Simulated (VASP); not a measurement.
# Sb (P6/mmm) in VASP: single point with PBEsol

Aim: the single point of Sb with PBEsol.

Everything below comes from runs of VASP 6.6.1. Logs are shortened: lines on timing, memory, paths and dates and some standing lists are left out, and cuts for length are marked.

**1. The cell of the first run**

Symmetry: P6/mmm, No. 191, hexagonal system. The conventional cell has a = 5.024 Å, b = 5.024 Å, c = 2.956 Å, α = 90.00°, β = 90.00°, γ = 120.00°. Sb (site symmetry 6/mmm) has 14 Sb at 2.96 to 3.26 Å within 3.9 Å. Sb (site symmetry -6m2) has 11 Sb at 2.90 to 3.26 Å within 3.8 Å.

This isn't the form of Sb at room conditions, which is rhombohedral.

**2. Single point, PBEsol**

INCAR

```
  PREC = Accurate
  ENCUT = 500
  EDIFF = 1E-6
  ISMEAR = -1
  SIGMA = 0.08
  LREAL = F
  LASPH = T
  NELM = 120
  ALGO = Normal
  ISIF = 2
  LWAVE = F
  LCHARG = F
  GGA = PS
  NBANDS = 14
  GGA_COMPAT = F
```

KPOINTS

```
Automatic mesh
0
Gamma
  7 7 10
```

POSCAR

```
Sb
1.0
    5.0239706795      0.0000000000      0.0000000000
   -2.5119853398      4.3508862363      0.0000000000
    0.0000000000      0.0000000000      2.9562668033
Sb
3
Direct
    0.0000000000      0.0000000000      0.0000000000
    0.3333333333      0.6666666667      0.5000000000
    0.6666666667      0.3333333333      0.5000000000
```

Potentials or basis: VASP PAW PBE potentials, release 64 (Sb).

On the command line:

```console
cat potpaw_PBE.64/Sb/POTCAR > POTCAR
mpirun -np 1 vasp_std > vasp.out
```

OUTCAR:

```text
PREC = Accurate
   ENCUT = 500
   EDIFF = 1E-6
   ISMEAR = -1
   LREAL = F
   LASPH = T
   NELM = 120
   ISIF = 2
   GGA = PS

 ion  position               nearest neighbor table
   1  0.000  0.000  0.000-   2 3.26   3 3.26   2 3.26   3 3.26   3 3.26   3 3.26   2 3.26   2 3.26
                             3 3.26   3 3.26   2 3.26   2 3.26
   2  0.333  0.667  0.500-   3 2.90   3 2.90   3 2.90   1 3.26   1 3.26   1 3.26   1 3.26   1 3.26
                             1 3.26
   3  0.667  0.333  0.500-   2 2.90   2 2.90   2 2.90   1 3.26   1 3.26   1 3.26   1 3.26   1 3.26
                             1 3.26

  LATTYP: Found a hexagonal cell.
 ALAT       =     5.0239706795
 C/A-ratio  =     0.5884323361

  Lattice vectors:

 A1 = (   5.0239706795,   0.0000000000,   0.0000000000)
 A2 = (  -2.5119853398,   4.3508862363,   0.0000000000)
 A3 = (   0.0000000000,   0.0000000000,   2.9562668033)

Analysis of symmetry for initial positions (statically):
=====================================================================
 Subroutine PRICEL returns:
 Original cell was already a primitive cell.

 Routine SETGRP: Setting up the symmetry group for a
 hexagonal supercell.

 Subroutine GETGRP returns: Found 24 space group operations
 (whereof 24 operations were pure point group operations)
 out of a pool of 24 trial point group operations.

The static configuration has the point symmetry D_6h.

Analysis of symmetry for dynamics (positions and initial velocities):
=====================================================================
 Subroutine PRICEL returns:
 Original cell was already a primitive cell.

 Routine SETGRP: Setting up the symmetry group for a
 hexagonal supercell.

 Subroutine GETGRP returns: Found 24 space group operations
 (whereof 24 operations were pure point group operations)
 out of a pool of 24 trial point group operations.

The dynamic configuration has the point symmetry D_6h.

 Subroutine INISYM returns: Found 24 space group operations
 (whereof 24 operations are pure point group operations),
 and found     1 'primitive' translations

----------------------------------------------------------------------------------------

                                     Primitive cell

  volume of cell :      64.6202

  direct lattice vectors                    reciprocal lattice vectors
     5.023970679  0.000000000  0.000000000     0.199045748  0.114919116  0.000000000
    -2.511985340  4.350886236  0.000000000     0.000000000  0.229838232  0.000000000
     0.000000000  0.000000000  2.956266803     0.000000000  0.000000000  0.338264462

  length of vectors
     5.023970679  5.023970680  2.956266803     0.229838232  0.229838232  0.338264462

[... 97 lines left out ...]
   ISMEAR =    -1;   SIGMA  =   0.08  broadening in eV -4-tet -1-fermi 0-gaus
   EFERMI_NEDOS =   21; number of points for ismear=-14 and -15
   IALGO  =     38    algorithm
   IMIX   =      4    mixing-type and parameters
     AMIX     =   0.40;   BMIX     =  1.00
     AMIX_MAG =   1.60;   BMIX_MAG =  1.00
  volume/ion in A,a.u.               =      21.54       145.36
  Fermi-wavevector in a.u.,A,eV,Ry     =   1.006118  1.901288 13.772828  1.012274
  Thomas-Fermi vector in A             =   2.138841
   LORBIT       =      0    0 simple, 1 ext, 2 COOP (PROOUT), +10 PAW based schemes
   GGA     = PS    functional components
   LHFCALC =     F    Hartree Fock is set to
   AEXX    =    0.0000 exact exchange contribution
   IVDW    =     0    specifies the selected vdW correction
   LEPSILON=     F    determine dielectric tensor
   LRPA    =     F    only Hartree local field effects (RPA)
 non-spin polarized calculation
  energy-cutoff  :      500.00
  volume of cell :       64.62
 maximum number of plane-waves:      1651
 NGX is ok and might be reduce to    40

 number of electron      15.0000000 magnetization

 Free energy of the ion-electron system (eV)
  ---------------------------------------------------
  ext. energy  EPLUGINS =         0.00000000
  ---------------------------------------------------
  free energy    TOTEN  =       -12.30477636 eV

  energy without entropy =      -12.25931042  energy(sigma->0) =      -12.28204339

 E-fermi :  11.6785     XC(G=0): -11.3156

 val. band max:       11.6520313908   @ k =   0.2857   0.0000   0.2000
 cond. band min:      11.6982150006   @ k =   0.4286   0.0000   0.1000
 fundamental gap:      0.0461836099
 Fermi energy:        11.6784526937

 k-point     1 :       0.0000    0.0000    0.0000
  band No.  band energies     occupation
      1      -3.3554      2.00000
      2       3.0953      2.00000
      3       3.2394      2.00000
      4       6.3671      2.00000
      5       6.3671      2.00000
      6       6.6237      2.00000
      7       6.6237      2.00000
      8      13.7812      0.00000
      9      17.7304      0.00000
     10      18.6948      0.00000
     11      18.6948      0.00000
     12      19.5988      0.00000
     13      19.6546      0.00000
     14      22.8023      0.00000
[... 377 lines left out ...]
      1      -0.6176      2.00000
      2       0.4880      2.00000
      3       0.6019      2.00000
      4       7.8553      2.00000
      5       8.3156      2.00000
      6      10.3154      2.00000
      7      10.9464      1.99979
      8      11.8430      0.22666
      9      12.3461      0.00047
     10      14.9497      0.00000
     11      15.0500      0.00000
     12      16.0117      0.00000
     13      19.2701      0.00000
     14      19.3931      0.00000

 [... further k-points ...]

------------------------ aborting loop because EDIFF is reached ----------------------------------------

  FORCE on cell =-STRESS in cart. coord.  units (eV):
  Direction    XX          YY          ZZ          XY          YZ          ZX
  --------------------------------------------------------------------------------------
  -------------------------------------------------------------------------------------
  Total        8.5985998      8.5985998      8.5914773     -0.0000000     -0.0000000     -0.0000000
  in kB      213.1914927    213.1914927    213.0148980     -0.0000000     -0.0000000     -0.0000000
  external PRESSURE =     213.1326278 kB  Pullay stress =       0.0000000 kB

 VOLUME and BASIS-vectors are now :
 -----------------------------------------------------------------------------
  energy-cutoff  :      500.00
  volume of cell :       64.62
      direct lattice vectors                 reciprocal lattice vectors
     5.023970679  0.000000000  0.000000000     0.199045748  0.114919116  0.000000000
    -2.511985340  4.350886236  0.000000000     0.000000000  0.229838232  0.000000000
     0.000000000  0.000000000  2.956266803     0.000000000  0.000000000  0.338264462

 POSITION                                       TOTAL-FORCE (eV/Angst)
 -----------------------------------------------------------------------------------
      0.00000      0.00000      0.00000         0.000000      0.000000      0.000000
     -0.00000      2.90059      1.47813         0.000000     -0.000000      0.000000
      2.51199      1.45030      1.47813        -0.000000      0.000000     -0.000000
 -----------------------------------------------------------------------------------
    total drift:                                0.000000     -0.000000      0.000000

  FREE ENERGIE OF THE ION-ELECTRON SYSTEM (eV)
  ---------------------------------------------------
  free  energy   TOTEN  =       -12.3047763592 eV

  energy  without entropy=      -12.2593104171  energy(sigma->0) =      -12.28204339
```

OSZICAR:

```text
N       E                     dE             d eps       ncg     rms          rms(c)
DAV:   1     0.576998817131E+02    0.57700E+02   -0.47773E+03  1344   0.791E+02
DAV:   2    -0.942284914739E+01   -0.67123E+02   -0.62936E+02  1760   0.148E+02
DAV:   3    -0.123097484339E+02   -0.28869E+01   -0.28092E+01  1682   0.330E+01
DAV:   4    -0.123354257471E+02   -0.25677E-01   -0.25659E-01  1500   0.372E+00
DAV:   5    -0.123356967466E+02   -0.27100E-03   -0.27100E-03  1674   0.425E-01    0.462E+00
DAV:   6    -0.123161632333E+02    0.19534E-01   -0.25894E-03  1554   0.305E-01    0.275E+00
DAV:   7    -0.123048286588E+02    0.11335E-01   -0.45766E-03  1596   0.373E-01    0.466E-02
DAV:   8    -0.123047835693E+02    0.45090E-04   -0.24093E-04  1506   0.104E-01    0.343E-02
DAV:   9    -0.123047785999E+02    0.49694E-05   -0.24949E-05  1680   0.299E-02    0.144E-02
DAV:  10    -0.123047767340E+02    0.18658E-05   -0.15291E-06  1014   0.757E-03    0.297E-03
DAV:  11    -0.123047763592E+02    0.37484E-06   -0.22769E-07   846   0.371E-03
   1 F= -.12304776E+02 E0= -.12282043E+02  d E =-.454659E-01
```

Wall time 48 s (1 thread of Intel Xeon 8481C, shared host); peak memory 0.2 GiB.

What came out:

```yaml
Free_energy: -12.3048 eV
Pressure: 21.3 GPa
Band_gap_on_the_k_mesh: zero (an odd number of electrons rules out a gap without spin polarisation)
```

Caveat: the cell stands under pressure; the PAW data sets were made with another functional, which shifts forces and pressure a little; spin-orbit coupling is left out, which moves the levels of the heavy elements; an odd number of electrons without spin polarisation forces a metal; a magnetic or distorted state may lie lower.

The gap in the log of VASP goes by the Fermi energy; the results here count the filled bands.